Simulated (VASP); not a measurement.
# Y (P6_3/mmc) in VASP: further runs

The runs below take Y through single point, with PBEsol.

Everything below comes from runs of VASP 6.6.1. Logs are shortened: lines on timing, memory, paths and dates and some standing lists are left out, and cuts for length are marked.

**1. The cell of the first run**

Symmetry: P6_3/mmc, No. 194, hexagonal system. Conventional cell: a = 3.287 Å, b = 3.287 Å, c = 5.211 Å, α = 90.00°, β = 90.00°, γ = 120.00°. Within 4.2 Å of Y (site symmetry -6m2) lie 12 Y at 3.22 to 3.29 Å.

**2. Single point, PBEsol**

The input, INCAR:

```
PREC = Accurate
ENCUT = 500
EDIFF = 1E-6
ISMEAR = 0
SIGMA = 0.1
LREAL = False
LASPH = True
NELM = 120
ALGO = Normal
ISIF = 2
LWAVE = False
LCHARG = False
GGA = PS
NBANDS = 18
GGA_COMPAT = False
```

The input, KPOINTS:

```
regular mesh
0
Gamma
  12 12 8
```

The input, POSCAR:

```
Y
1.0
    3.2869429557      0.0000000000      0.0000000000
   -1.6434714778      2.8465761005      0.0000000000
    0.0000000000      0.0000000000      5.2113240364
Y
2
Direct
    0.3333333333      0.6666666667      0.2500000000
    0.6666666667      0.3333333333      0.7500000000
```

Potentials or basis: VASP PAW PBE potentials, release 64 (Y_sv).

Launch:

```
> cat potpaw_PBE.64/Y_sv/POTCAR > POTCAR
> mpirun -np 1 vasp_std > vasp.out
```

OUTCAR:

```text
PREC = Accurate
   ENCUT = 500
   EDIFF = 1E-6
   ISMEAR = 0
   LREAL = False
   LASPH = True
   NELM = 120
   ISIF = 2
   GGA = PS

 ion  position               nearest neighbor table
   1  0.333  0.667  0.250-   2 3.22   2 3.22   2 3.22   2 3.22   2 3.22   2 3.22
   2  0.667  0.333  0.750-   1 3.22   1 3.22   1 3.22   1 3.22   1 3.22   1 3.22

  LATTYP: Found a hexagonal cell.
 ALAT       =     3.2869429557
 C/A-ratio  =     1.5854622689

  Lattice vectors:

 A1 = (   3.2869429557,   0.0000000000,   0.0000000000)
 A2 = (  -1.6434714778,   2.8465761005,   0.0000000000)
 A3 = (   0.0000000000,   0.0000000000,   5.2113240364)

Analysis of symmetry for initial positions (statically):
=====================================================================
 Subroutine PRICEL returns:
 Original cell was already a primitive cell.

 Routine SETGRP: Setting up the symmetry group for a
 hexagonal supercell.

 Subroutine GETGRP returns: Found 24 space group operations
 (whereof 12 operations were pure point group operations)
 out of a pool of 24 trial point group operations.

The static configuration has the point symmetry D_3d.
 The point group associated with its full space group is D_6h.

Analysis of symmetry for dynamics (positions and initial velocities):
=====================================================================
 Subroutine PRICEL returns:
 Original cell was already a primitive cell.

 Routine SETGRP: Setting up the symmetry group for a
 hexagonal supercell.

 Subroutine GETGRP returns: Found 24 space group operations
 (whereof 12 operations were pure point group operations)
 out of a pool of 24 trial point group operations.

The dynamic configuration has the point symmetry D_3d.
 The point group associated with its full space group is D_6h.

 Subroutine INISYM returns: Found 24 space group operations
 (whereof 12 operations are pure point group operations),
 and found     1 'primitive' translations

----------------------------------------------------------------------------------------

                                     Primitive cell

  volume of cell :      48.7599

  direct lattice vectors                    reciprocal lattice vectors
     3.286942956  0.000000000  0.000000000     0.304234060  0.175649616  0.000000000
    -1.643471478  2.846576101  0.000000000     0.000000000  0.351299233  0.000000000
     0.000000000  0.000000000  5.211324036     0.000000000  0.000000000  0.191889814

  length of vectors
     3.286942956  3.286942956  5.211324036     0.351299233  0.351299233  0.191889814

  position of ions in fractional coordinates (direct lattice)
     0.333333333  0.666666667  0.250000000
     0.666666667  0.333333333  0.750000000

  ion indices of the primitive-cell ions
   primitive index   ion index
                 1           1
                 2           2

----------------------------------------------------------------------------------------

 KPOINTS: regular mesh

Automatic generation of k-mesh.
 Grid dimensions read from file:
 generate k-points for:   12   12    8

 Generating k-lattice:

  Cartesian coordinates                     Fractional coordinates (reciprocal lattice)
     0.025352838  0.014637468  0.000000000     0.083333333  0.000000000  0.000000000
     0.000000000  0.029274936  0.000000000     0.000000000  0.083333333  0.000000000
     0.000000000  0.000000000  0.023986227     0.000000000  0.000000000  0.125000000

  Length of vectors
     0.029274936  0.029274936  0.023986227

  Shift w.r.t. Gamma in fractional coordinates (k-lattice)
     0.000000000  0.000000000  0.000000000

 Subroutine IBZKPT returns following result:
 ===========================================

 Found     95 irreducible k-points:

 Following reciprocal coordinates:
            Coordinates               Weight
  0.000000  0.000000  0.000000      1.000000
  0.083333  0.000000  0.000000      6.000000
  0.166667  0.000000  0.000000      6.000000
  0.250000  0.000000  0.000000      6.000000
  0.333333  0.000000  0.000000      6.000000
  0.416667  0.000000  0.000000      6.000000
[... 16 lines left out ...]
  0.250000  0.000000  0.125000     12.000000
  0.333333  0.000000  0.125000     12.000000
 [... further k-points ...]
   k-points           NKPTS =     95   k-points in BZ     NKDIM =     95   number of bands    NBANDS=     18
   number of dos      NEDOS =    301   number of ions     NIONS =      2
   total plane-waves  NPLWV =  23040
   dimension x,y,z NGX =    24 NGY =   24 NGZ =   40
   dimension x,y,z NGXF=    48 NGYF=   48 NGZF=   80
   ions per type =               2
   NGX,Y,Z   is equivalent  to a cutoff of  12.14, 12.14, 12.76 a.u.
   NGXF,Y,Z  is equivalent  to a cutoff of  24.28, 24.28, 25.52 a.u.
 SYSTEM =  unknown system
   PREC   = accura    normal or accurate (medium, high low for compatibility)
   ISTART =      0    job   : 0-new  1-cont  2-samecut
   ICHARG =      2    charge: 1-file 2-atom 10-const
   ISPIN  =      1    spin polarized calculation?
   LNONCOLLINEAR =      F non collinear calculations
   LSORBIT =      F    spin-orbit coupling
   LASPH  =      T    aspherical Exc in radial PAW
   ENCUT  =  500.0 eV  36.75 Ry    6.06 a.u.   5.99  5.99  9.50*2*pi/ulx,y,z
   NELM   =    120;   NELMIN=  2; NELMDL= -5     # of ELM steps
   EDIFF  = 0.1E-05   stopping-criterion for ELM
   LREAL  =      F    real-space projection
   EDIFFG = 0.1E-04   stopping-criterion for IOM
   NSW    =      0    number of steps for IOM
   IBRION =     -1    ionic relax: 0-MD 1-quasi-New 2-CG
   NFREE  =      0    steps in history (QN), initial steepest desc. (CG)
   ISIF   =      2    stress and relaxation
   ISYM   =      2    0-nonsym 1-usesym 2-fastsym
   POTIM  = 0.5000    time-step for ionic-motion
   TEBEG  =    0.0;   TEEND  =   0.0 temperature during run
   PSTRESS=    0.0 pullay stress
   NELECT =      22.0000    total number of electrons
   NUPDOWN=      -1.0000    fix difference up-down
   EMIN   =  10.00;   EMAX   =-10.00  energy-range for DOS
   EFERMI =   0.00;   METHOD = LEGACY
   ISMEAR =     0;   SIGMA  =   0.10  broadening in eV -4-tet -1-fermi 0-gaus
   EFERMI_NEDOS =   21; number of points for ismear=-14 and -15
   IALGO  =     38    algorithm
   IMIX   =      4    mixing-type and parameters
     AMIX     =   0.40;   BMIX     =  1.00
     AMIX_MAG =   1.60;   BMIX_MAG =  1.00
  volume/ion in A,a.u.               =      24.38       164.52
  Fermi-wavevector in a.u.,A,eV,Ry     =   1.255629  2.372795 21.451006  1.576604
  Thomas-Fermi vector in A             =   2.389376
   LORBIT       =      0    0 simple, 1 ext, 2 COOP (PROOUT), +10 PAW based schemes
   GGA     = PS    functional components
   LHFCALC =     F    Hartree Fock is set to
   AEXX    =    0.0000 exact exchange contribution
   IVDW    =     0    specifies the selected vdW correction
   LEPSILON=     F    determine dielectric tensor
   LRPA    =     F    only Hartree local field effects (RPA)
 non-spin polarized calculation
 Gauss-broadening in eV      SIGMA  =   0.10
  energy-cutoff  :      500.00
  volume of cell :       48.76
 maximum number of plane-waves:      1260
 NGX is ok and might be reduce to    24
   NGX = 11   NGY = 11   NGZ = 19

 number of electron      22.0000000 magnetization

 Free energy of the ion-electron system (eV)
  ---------------------------------------------------
  ext. energy  EPLUGINS =         0.00000000
  ---------------------------------------------------
  free energy    TOTEN  =       -13.11389659 eV

  energy without entropy =      -13.10044185  energy(sigma->0) =      -13.10716922

 E-fermi :   4.5078     XC(G=0): -10.7718

 val. band max:        4.5013248696   @ k =   0.3333   0.0833   0.5000
 cond. band min:       4.5103154545   @ k =   0.4167   0.0000   0.2500
 fundamental gap:      0.0089905849
 Fermi energy:         4.5078077335

 k-point     1 :       0.0000    0.0000    0.0000
  band No.  band energies     occupation
      1     -37.5398      2.00000
      2     -37.2959      2.00000
      3     -18.3303      2.00000
      4     -17.0992      2.00000
      5     -17.0992      2.00000
      6     -16.8955      2.00000
[... 10 lines left out ...]
     17       7.9741      0.00000
     18       7.9741      0.00000

 k-point     2 :       0.0833    0.0000    0.0000
  band No.  band energies     occupation
      1     -37.5276      2.00000
      2     -37.2910      2.00000
      3     -18.2994      2.00000
      4     -17.1703      2.00000
      5     -17.1223      2.00000
      6     -16.9698      2.00000
[... 10 lines left out ...]
     17       7.6966      0.00000
     18       7.7635      0.00000

 k-point     3 :       0.1667    0.0000    0.0000
  band No.  band energies     occupation
      1     -37.4936      2.00000
      2     -37.2781      2.00000
      3     -18.2106      2.00000
      4     -17.3636      2.00000
      5     -17.1825      2.00000
      6     -17.1642      2.00000
[... 10 lines left out ...]
     17       7.6760      0.00000
     18       8.0277      0.00000

 k-point     4 :       0.2500    0.0000    0.0000
  band No.  band energies     occupation
      1     -37.4448      2.00000
      2     -37.2624      2.00000
      3     -18.0758      2.00000
      4     -17.6247      2.00000
      5     -17.4123      2.00000
      6     -17.2600      2.00000
[... 10 lines left out ...]
     17       8.4162      0.00000
     18       8.8901      0.00000

 k-point     5 :       0.3333    0.0000    0.0000
  band No.  band energies     occupation
      1     -37.3915      2.00000
      2     -37.2505      2.00000
      3     -17.9150      2.00000
      4     -17.8808      2.00000
      5     -17.6446      2.00000
      6     -17.3336      2.00000
[... 10 lines left out ...]
     17       9.4354      0.00000
     18       9.9656      0.00000

 k-point     6 :       0.4167    0.0000    0.0000
  band No.  band energies     occupation
      1     -37.3469      2.00000
      2     -37.2472      2.00000
      3     -18.0642      2.00000
      4     -17.8068      2.00000
      5     -17.7630      2.00000
      6     -17.3856      2.00000
[... 10 lines left out ...]
     17      10.7837      0.00000
     18      11.0612      0.00000

 k-point     7 :       0.5000    0.0000    0.0000
  band No.  band energies     occupation
      1     -37.3278      2.00000
      2     -37.2486      2.00000
      3     -18.1304      2.00000
      4     -17.8647      2.00000
      5     -17.6903      2.00000
      6     -17.4043      2.00000
[... 10 lines left out ...]
     17      11.7638      0.00000
     18      11.8507      0.00000

 k-point     8 :       0.0833    0.0833    0.0000
  band No.  band energies     occupation
      1     -37.5046      2.00000
      2     -37.2821      2.00000
      3     -18.2396      2.00000
      4     -17.2868      2.00000
      5     -17.2027      2.00000
      6     -17.0705      2.00000
[... 10 lines left out ...]
     17       7.6542      0.00000
     18       7.9045      0.00000
[... 229 lines left out ...]
     17      10.5285      0.00000
     18      11.0694      0.00000

 k-point    20 :       0.0000    0.0000    0.1250
  band No.  band energies     occupation
      1     -37.5308      2.00000
      2     -37.3055      2.00000
      3     -18.2791      2.00000
      4     -17.0916      2.00000
      5     -17.0916      2.00000
      6     -16.9034      2.00000
[... 10 lines left out ...]
     17       8.2038      0.00000
     18       8.2038      0.00000

 k-point    21 :       0.0833    0.0000    0.1250
  band No.  band energies     occupation
      1     -37.5189      2.00000
      2     -37.3002      2.00000
      3     -18.2512      2.00000
      4     -17.1610      2.00000
      5     -17.1141      2.00000
      6     -17.0041      2.00000
[... 10 lines left out ...]
     17       8.0440      0.00000
     18       8.0559      0.00000

 k-point    22 :       0.1667    0.0000    0.1250
  band No.  band energies     occupation
      1     -37.4856      2.00000
      2     -37.2865      2.00000
      3     -18.1728      2.00000
      4     -17.3493      2.00000
      5     -17.2020      2.00000
      6     -17.1731      2.00000
[... 10 lines left out ...]
     17       8.0429      0.00000
     18       8.0794      0.00000

 k-point    23 :       0.2500    0.0000    0.1250
  band No.  band energies     occupation
      1     -37.4380      2.00000
      2     -37.2694      2.00000
      3     -18.0641      2.00000
      4     -17.5951      2.00000
      5     -17.4458      2.00000
      6     -17.2491      2.00000
[... 10 lines left out ...]
     17       8.5682      0.00000
     18       8.8147      0.00000

 k-point    24 :       0.3333    0.0000    0.1250
  band No.  band energies     occupation
      1     -37.3862      2.00000
      2     -37.2560      2.00000
      3     -18.0096      2.00000
      4     -17.7732      2.00000
      5     -17.6584      2.00000
      6     -17.3215      2.00000
[... 10 lines left out ...]
     17       9.4558      0.00000
     18       9.8314      0.00000

 [... further k-points ...]

------------------------ aborting loop because EDIFF is reached ----------------------------------------

  FORCE on cell =-STRESS in cart. coord.  units (eV):
  Direction    XX          YY          ZZ          XY          YZ          ZX
  --------------------------------------------------------------------------------------
  -------------------------------------------------------------------------------------
  Total        4.4581489      4.4581489      4.5018120      0.0000000      0.0000000      0.0000000
  in kB      146.4880192    146.4880192    147.9227232      0.0000000      0.0000000      0.0000000
  external PRESSURE =     146.9662538 kB  Pullay stress =       0.0000000 kB

 VOLUME and BASIS-vectors are now :
 -----------------------------------------------------------------------------
  energy-cutoff  :      500.00
  volume of cell :       48.76
      direct lattice vectors                 reciprocal lattice vectors
     3.286942956  0.000000000  0.000000000     0.304234060  0.175649616  0.000000000
    -1.643471478  2.846576101  0.000000000     0.000000000  0.351299233  0.000000000
     0.000000000  0.000000000  5.211324036     0.000000000  0.000000000  0.191889814

 POSITION                                       TOTAL-FORCE (eV/Angst)
 -----------------------------------------------------------------------------------
     -0.00000      1.89772      1.30283        -0.000000     -0.000000      0.000000
      1.64347      0.94886      3.90849         0.000000      0.000000      0.000000
 -----------------------------------------------------------------------------------
    total drift:                               -0.000000      0.000000     -0.000000

  FREE ENERGIE OF THE ION-ELECTRON SYSTEM (eV)
  ---------------------------------------------------
  free  energy   TOTEN  =       -13.1138965937 eV

  energy  without entropy=      -13.1004418517  energy(sigma->0) =      -13.10716922
```

It took 95 s on 1 thread of Intel Xeon 8259CL, shared host; peak memory 0.22 GiB.

Results:

| Item | Value |
| --- | --- |
| Free energy | -13.1139 eV |
| Pressure | 14.7 GPa |
| Band gap on the k mesh | zero (bands 11 and 12 overlap by 2.44 eV) |

Caveat: the cell stands under pressure; the PAW data sets were made with another functional, which shifts forces and pressure a little.

[end of part 1 of 2]

The gap in the log of VASP goes by the Fermi energy; the results here count the filled bands.